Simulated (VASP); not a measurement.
## CaF2: phonons with r2SCAN

Crystal: CaF2.

```
Ca F
1.0
     0.00000    2.73125    2.73125
     2.73125    0.00000    2.73125
     2.73125    2.73125    0.00000
Ca F
1 2
Direct
  0.00000 0.00000 0.00000
  0.25000 0.25000 0.25000
  0.75000 0.75000 0.75000
```

```
Program                : VASP 6.6.1
Task                   : phonons
Functional             : r2SCAN
Potentials or basis    : VASP PAW PBE potentials, release 64 (Ca_sv, F)
Cutoff                 : 660 eV
k mesh                 : 8 × 8 × 8
Occupations            : gaussian, width 0.05 eV
Spin                   : no spin polarisation
Dipole correction      : no
Further INCAR settings : ALGO = Normal; EDIFF = 1e-08; IBRION = 6; POTIM = 0.015; NSW = 1
```

```json
{"Highest phonon frequency at Γ, LO-TO splitting left out": "325 cm⁻¹"}
```

Phonon frequencies in cm⁻¹ (negative: imaginary):
```
              q point                       frequencies
(0.000, 0.000, 0.000)  -2 -2 -2 266 266 266 325 325 325
```

Wall time 16 min on 1 thread of AMD EPYC 9755 128-Core Processor, with other jobs on the host, peak memory 0.26 GiB.
